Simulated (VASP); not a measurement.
# SiSO in VASP: single point with HSE06

Aim: the single point of SiSO with HSE06.

Program: VASP 6.6.1. These are calculated values, not measurements. Logs are shortened: lines on timing, memory, paths and dates and some standing lists are left out, and cuts for length are marked.

### Step 1. The cell of the first run

The cell holds a slab with vacuum, 3 atoms: a = 3.081 Å, b = 2.972 Å, c = 28.749 Å, α = 90.00°, β = 90.00°, γ = 121.22°.

### Step 2. Single point, HSE06 (uniaxial x strain +5.0%)

Contents of POSCAR:

```
SiSO
1.0
    3.0812003183      0.0000000000      0.0000000000
   -1.5406001592      2.5413311903      0.0000000000
    0.0000000000      0.0000000000     28.7492293624
Si O S
1 1 1
Direct
    0.2288712421      0.4577424842      0.3187846452
    0.5466222256      0.0932444513      0.3486740009
    0.8911731989      0.7823463978      0.2716969625
```

Contents of INCAR.step1:

```
PREC = Accurate ; ENCUT = 520
EDIFF = 1E-5 ; ISMEAR = 0
SIGMA = 0.01 ; LREAL = F
LASPH = T ; NELM = 120
ALGO = Normal ; ISIF = 2
LWAVE = T ; LDIPOL = T
IDIPOL = 3 ; DIPOL = 0.5 0.5 0.313
GGA = PE ; NBANDS = 15
GGA_COMPAT = F ; NELMDL = -8
KPAR = 4
```

Contents of INCAR.step2:

```
PREC = Accurate ; ENCUT = 520
EDIFF = 1E-6 ; ISMEAR = 0
SIGMA = 0.01 ; LREAL = F
LASPH = T ; NELM = 120
ALGO = Normal ; ISIF = 2
LWAVE = F ; LCHARG = T
LDIPOL = T ; IDIPOL = 3
DIPOL = 0.5 0.5 0.313 ; GGA = PE
LHFCALC = T ; HFSCREEN = 0.2079
PRECFOCK = Normal ; LVHAR = T
LVACPOTAV = T ; ISTART = 1
NBANDS = 15 ; GGA_COMPAT = F
KPAR = 4
```

Contents of KPOINTS:

```
Automatic mesh
0
Gamma
  9 9 1
```

Potentials or basis: VASP PAW PBE potentials, release 64 (Si, O, S).

Launch:

```bash
$ cat potpaw_PBE.64/Si/POTCAR potpaw_PBE.64/O/POTCAR potpaw_PBE.64/S/POTCAR > POTCAR
$ cp INCAR.step1 INCAR
$ mpirun -np 4 vasp_std > vasp.out
$ cp INCAR.step2 INCAR
$ mpirun -np 4 vasp_std > vasp.out
```

OUTCAR:

```text
PREC = Accurate
   ENCUT = 520
   EDIFF = 1E-6
   ISMEAR = 0
   LREAL = F
   LASPH = T
   NELM = 120
   ISIF = 2
   GGA = PE
   LHFCALC = T
   HFSCREEN = 0.2079
   PRECFOCK = Normal
   ISTART = 1

 ion  position               nearest neighbor table
   1  0.229  0.458  0.319-   2 1.83   2 1.99   2 1.99   3 2.19   3 2.21   3 2.21
   2  0.547  0.093  0.349-   1 1.83   1 1.99   1 1.99
   3  0.891  0.782  0.272-   1 2.19   1 2.21   1 2.21

  Warning from LATTYP: Monoclinic adjustment (A1->A3, A2->A1, A3->A2)!
  LATTYP: Found a base centered orthorhombic cell.
 ALAT       =     3.0812003183
 B/A-ratio  =     1.6495721977
 C/A-ratio  =     9.3305291421

  Lattice vectors:

 A1 = (   1.5406001592,  -2.5413311903,   0.0000000000)
 A2 = (   1.5406001591,   2.5413311903,   0.0000000000)
 A3 = (   0.0000000000,   0.0000000000,  28.7492293624)

Analysis of symmetry for initial positions (statically):
=====================================================================
 Subroutine PRICEL returns:
 Original cell was already a primitive cell.

 Routine SETGRP: Setting up the symmetry group for a
 base centered orthorhombic supercell.

 Subroutine GETGRP returns: Found  2 space group operations
 (whereof  2 operations were pure point group operations)
 out of a pool of  8 trial point group operations.

The static configuration has the point symmetry C_1h.

Analysis of symmetry for dynamics (positions and initial velocities):
=====================================================================
 Subroutine PRICEL returns:
 Original cell was already a primitive cell.

 Routine SETGRP: Setting up the symmetry group for a
 base centered orthorhombic supercell.

 Subroutine GETGRP returns: Found  2 space group operations
 (whereof  2 operations were pure point group operations)
 out of a pool of  8 trial point group operations.

The dynamic configuration has the point symmetry C_1h.

 Subroutine INISYM returns: Found  2 space group operations
 (whereof  2 operations are pure point group operations),
 and found     1 'primitive' translations

----------------------------------------------------------------------------------------

                                     Primitive cell

  volume of cell :     225.1165

  direct lattice vectors                    reciprocal lattice vectors
     3.081200318  0.000000000  0.000000000     0.324548844  0.196747280  0.000000000
    -1.540600159  2.541331190  0.000000000     0.000000000  0.393494561  0.000000000
     0.000000000  0.000000000 28.749229362     0.000000000  0.000000000  0.034783541

  length of vectors
     3.081200318  2.971836649 28.749229362     0.379527923  0.393494561  0.034783541

  position of ions in fractional coordinates (direct lattice)
     0.228871242  0.457742484  0.318784645
     0.546622226  0.093244451  0.348674001
     0.891173199  0.782346398  0.271696963

  ion indices of the primitive-cell ions
   primitive index   ion index
                 1           1
                 2           2
                 3           3

----------------------------------------------------------------------------------------

 KPOINTS: Automatic mesh

Automatic generation of k-mesh.
 Grid dimensions read from file:
 generate k-points for:    9    9    1

 Generating k-lattice:

  Cartesian coordinates                     Fractional coordinates (reciprocal lattice)
     0.036060983  0.021860809  0.000000000     0.111111111  0.000000000  0.000000000
     0.000000000  0.043721618  0.000000000     0.000000000  0.111111111  0.000000000
     0.000000000  0.000000000  0.034783541     0.000000000  0.000000000  1.000000000

  Length of vectors
     0.042169769  0.043721618  0.034783541

  Shift w.r.t. Gamma in fractional coordinates (k-lattice)
     0.000000000  0.000000000  0.000000000

 Subroutine IBZKPT returns following result:
 ===========================================

 Found     25 irreducible k-points:

 Following reciprocal coordinates:
            Coordinates               Weight
  0.000000  0.000000  0.000000      1.000000
  0.111111  0.000000  0.000000      4.000000
  0.222222 -0.000000  0.000000      4.000000
  0.333333  0.000000  0.000000      4.000000
  0.444444 -0.000000  0.000000      4.000000
  0.000000  0.111111  0.000000      2.000000
[... 16 lines left out ...]
  0.333333  0.333333  0.000000      2.000000
  0.000000  0.444444  0.000000      2.000000
   k-points           NKPTS =     25   k-points in BZ     NKDIM =     81   number of bands    NBANDS=     15
   number of dos      NEDOS =    301   number of ions     NIONS =      3
   total plane-waves  NPLWV = 124416
   dimension x,y,z NGX =    24 NGY =   24 NGZ =  216
   dimension x,y,z NGXF=    48 NGYF=   48 NGZF=  432
   ions per type =               1   1   1
   NGX,Y,Z   is equivalent  to a cutoff of  12.95, 13.43, 12.49 a.u.
   NGXF,Y,Z  is equivalent  to a cutoff of  25.90, 26.85, 24.98 a.u.
 SYSTEM =  unknown system
   PREC   = accura    normal or accurate (medium, high low for compatibility)
   ISTART =      1    job   : 0-new  1-cont  2-samecut
   ICHARG =      0    charge: 1-file 2-atom 10-const
   ISPIN  =      1    spin polarized calculation?
   LNONCOLLINEAR =      F non collinear calculations
   LSORBIT =      F    spin-orbit coupling
   LASPH  =      T    aspherical Exc in radial PAW
   ENCUT  =  520.0 eV  38.22 Ry    6.18 a.u.   5.73  5.53 53.45*2*pi/ulx,y,z
   NELM   =    120;   NELMIN=  2; NELMDL=  0     # of ELM steps
   EDIFF  = 0.1E-05   stopping-criterion for ELM
   LREAL  =      F    real-space projection
   EDIFFG = 0.1E-04   stopping-criterion for IOM
   NSW    =      0    number of steps for IOM
   IBRION =     -1    ionic relax: 0-MD 1-quasi-New 2-CG
   NFREE  =      0    steps in history (QN), initial steepest desc. (CG)
   ISIF   =      2    stress and relaxation
   ISYM   =      3    0-nonsym 1-usesym 2-fastsym
   POTIM  = 0.5000    time-step for ionic-motion
   TEBEG  =    0.0;   TEEND  =   0.0 temperature during run
   PSTRESS=    0.0 pullay stress
   NELECT =      16.0000    total number of electrons
   NUPDOWN=      -1.0000    fix difference up-down
   EMIN   =  10.00;   EMAX   =-10.00  energy-range for DOS
   EFERMI =   0.00;   METHOD = LEGACY
   ISMEAR =     0;   SIGMA  =   0.01  broadening in eV -4-tet -1-fermi 0-gaus
   EFERMI_NEDOS =   21; number of points for ismear=-14 and -15
   IALGO  =     38    algorithm
   IMIX   =      1    mixing-type and parameters
     AMIX     =   0.40;   BMIX     =  1.00
     AMIX_MAG =   1.60;   BMIX_MAG =  1.00
  volume/ion in A,a.u.               =      75.04       506.39
  Fermi-wavevector in a.u.,A,eV,Ry     =   0.678129  1.281478  6.256762  0.459859
  Thomas-Fermi vector in A             =   1.755942
   LORBIT       =      0    0 simple, 1 ext, 2 COOP (PROOUT), +10 PAW based schemes
   GGA     = PE    functional components
   LHFCALC =     T    Hartree Fock is set to
   PRECFOCK=normal    Normal, Fast or Accurate (Low or Medium for compatibility)
   ENCUT4O =  -1.0   cutoff for four orbital integrals eV
   NKREDX  =     1    reduce k-point grid by
   NKREDY  =     1    reduce k-point grid by
   NKREDZ  =     1    reduce k-point grid by
   AEXX    =    0.2500 exact exchange contribution
   HFSCREEN=    0.2079 screening length (either q_TF or 0.3 A-1)
   HFSCREENC=   0.2079 screening length for correlation (either q_TF or 0.3 A-1)
   ENCUTFOCK=  -1.0 apply spherical cutoff to Coloumb kernel
   IVDW    =     0    specifies the selected vdW correction
   LEPSILON=     F    determine dielectric tensor
   LRPA    =     F    only Hartree local field effects (RPA)
 non-spin polarized calculation
 Gauss-broadening in eV      SIGMA  =   0.01
  energy-cutoff  :      520.00
  volume of cell :      225.12
 maximum number of plane-waves:      6123
  NGX = 18; NGY = 18; NGZ =168

 number of electron      16.0000003 magnetization

 dipolmoment           0.000000      0.000000      0.022072 electrons x Angstroem

 Free energy of the ion-electron system (eV)
  ---------------------------------------------------
  ext. energy  EPLUGINS =         0.00000000
  ---------------------------------------------------
  free energy    TOTEN  =       -22.03377468 eV

  energy without entropy =      -22.03377468  energy(sigma->0) =      -22.03377468

 E-fermi :  -3.7293     XC(G=0):  -1.8259

 val. band max:       -3.7834285803   @ k =   0.0000   0.0000   0.0000
 cond. band min:      -1.6025943097   @ k =   0.0000   0.0000   0.0000
 fundamental gap:      2.1808342706
 Fermi energy:        -3.7293454644

 k-point     1 :       0.0000    0.0000    0.0000
  band No.  band energies     occupation
      1     -27.0821      2.00000
      2     -21.0262      2.00000
      3     -11.5828      2.00000
      4      -9.2217      2.00000
      5      -8.9289      2.00000
      6      -7.2764      2.00000
      7      -4.3224      2.00000
      8      -3.7834      2.00000
      9      -1.6026      0.00000
     10       1.5996      0.00000
     11       2.1345      0.00000
     12       2.3328      0.00000
     13       2.6655      0.00000
     14       3.1161      0.00000
     15       3.1214      0.00000

 k-point     2 :       0.1111    0.0000    0.0000
  band No.  band energies     occupation
      1     -26.9566      2.00000
      2     -20.8436      2.00000
      3     -11.5345      2.00000
      4      -9.8019      2.00000
      5      -9.2396      2.00000
      6      -7.0534      2.00000
      7      -5.5020      2.00000
      8      -4.1486      2.00000
      9      -0.9875      0.00000
     10       1.8226      0.00000
     11       2.3855      0.00000
     12       2.4759      0.00000
     13       2.7725      0.00000
     14       2.9224      0.00000
     15       3.4330      0.00000

 k-point     3 :       0.2222   -0.0000    0.0000
  band No.  band energies     occupation
      1     -26.6186      2.00000
      2     -20.3223      2.00000
      3     -11.9782      2.00000
      4     -10.6309      2.00000
      5      -9.6081      2.00000
      6      -7.7483      2.00000
      7      -6.7765      2.00000
      8      -4.7013      2.00000
      9       0.0669      0.00000
     10       1.6092      0.00000
     11       2.5423      0.00000
     12       3.1208      0.00000
     13       3.4354      0.00000
     14       3.6379      0.00000
     15       4.1535      0.00000

 k-point     4 :       0.3333    0.0000    0.0000
  band No.  band energies     occupation
      1     -26.1915      2.00000
      2     -19.5713      2.00000
      3     -13.2431      2.00000
      4     -11.2226      2.00000
      5     -10.0047      2.00000
      6      -8.8503      2.00000
      7      -6.7081      2.00000
      8      -5.2043      2.00000
      9      -0.4849      0.00000
     10       2.2046      0.00000
     11       2.9089      0.00000
     12       4.2364      0.00000
     13       4.5477      0.00000
     14       4.7198      0.00000
     15       5.0946      0.00000
[... 307 lines left out ...]
 k-point    22 :       0.2222    0.3333    0.0000
  band No.  band energies     occupation
      1     -25.6635      2.00000
      2     -18.2051      2.00000
      3     -14.3271      2.00000
      4     -12.0228      2.00000
      5     -11.1122      2.00000
      6      -9.6520      2.00000
      7      -7.3239      2.00000
      8      -6.3749      2.00000
      9       0.2466      0.00000
     10       3.3622      0.00000
     11       3.9562      0.00000
     12       5.0770      0.00000
     13       5.6030      0.00000
     14       6.9933      0.00000
     15       7.2600      0.00000

 k-point    23 :       0.3333    0.3333    0.0000
  band No.  band energies     occupation
      1     -25.6244      2.00000
      2     -18.0095      2.00000
      3     -14.5175      2.00000
      4     -11.8001      2.00000
      5     -11.2907      2.00000
      6     -10.4318      2.00000
      7      -7.3494      2.00000
      8      -6.3438      2.00000
      9       0.7665      0.00000
     10       2.8931      0.00000
     11       4.4785      0.00000
     12       5.5842      0.00000
     13       7.7416      0.00000
     14       8.0773      0.00000
     15       8.3770      0.00000

 k-point    24 :       0.0000    0.4444    0.0000
  band No.  band energies     occupation
      1     -25.7444      2.00000
      2     -18.5340      2.00000
      3     -14.3304      2.00000
      4     -12.0325      2.00000
      5     -10.4463      2.00000
      6      -8.7466      2.00000
      7      -6.7393      2.00000
      8      -6.1504      2.00000
      9      -1.5571      0.00000
     10       1.9871      0.00000
     11       2.9658      0.00000
     12       5.2450      0.00000
     13       5.4998      0.00000
     14       6.2890      0.00000
     15       6.5144      0.00000

 [... further k-points ...]

------------------------ aborting loop because EDIFF is reached ----------------------------------------

 vacuum level on the upper side and lower side of the slab       (xc-potential included)         0.156        -0.316

  FORCE on cell =-STRESS in cart. coord.  units (eV):
  Direction    XX          YY          ZZ          XY          YZ          ZX
  --------------------------------------------------------------------------------------
  -------------------------------------------------------------------------------------
  Total       -1.7349586      0.1087662     -0.4084623     -0.0000000     -0.0085763      0.0000000
  in kB      -12.3478771      0.7741002     -2.9070675     -0.0000000     -0.0610383      0.0000000
  external PRESSURE =      -4.8269481 kB  Pullay stress =       0.0000000 kB

 VOLUME and BASIS-vectors are now :
 -----------------------------------------------------------------------------
  energy-cutoff  :      520.00
  volume of cell :      225.12
      direct lattice vectors                 reciprocal lattice vectors
     3.081200318  0.000000000  0.000000000     0.324548844  0.196747280  0.000000000
    -1.540600159  2.541331190  0.000000000     0.000000000  0.393494561  0.000000000
     0.000000000  0.000000000 28.749229362     0.000000000  0.000000000  0.034783541

 POSITION                                       TOTAL-FORCE (eV/Angst)
 -----------------------------------------------------------------------------------
     -0.00000      1.16328      9.16481         0.000000     -0.009904      0.008133
      1.54060      0.23697     10.02411        -0.000000      0.002262     -0.174796
      1.54060      1.98820      7.81108        -0.000000      0.007642      0.166663
 -----------------------------------------------------------------------------------
    total drift:                                0.000001      0.000050     -0.000289

  FREE ENERGIE OF THE ION-ELECTRON SYSTEM (eV)
  ---------------------------------------------------
  free  energy   TOTEN  =       -22.0337746817 eV

  energy  without entropy=      -22.0337746817  energy(sigma->0) =      -22.03377468

 vacuum level on the upper side and lower side of the slab         2.429         1.918
```

Run time: 17 min. Hardware: 4 MPI ranks of AMD EPYC 7R13 (Zen 3), shared host; peak memory 0.53 GiB.

What came out:

```
Free energy                            : -22.0338 eV
Largest force                          : 0.175 eV/Å
Band gap on the k mesh                 : 2.18 eV
Ionisation potential of the upper face : 6.21 eV
```

Forces on the atoms (eV/Å):
```
Si   0.000 -0.010  0.008
O    0.000  0.002 -0.175
S    0.000  0.008  0.167
```

Caveat: the cell differs from its parent crystal (uniaxial x strain +5.0%); the PAW data sets were made with another functional, which shifts forces and pressure a little.
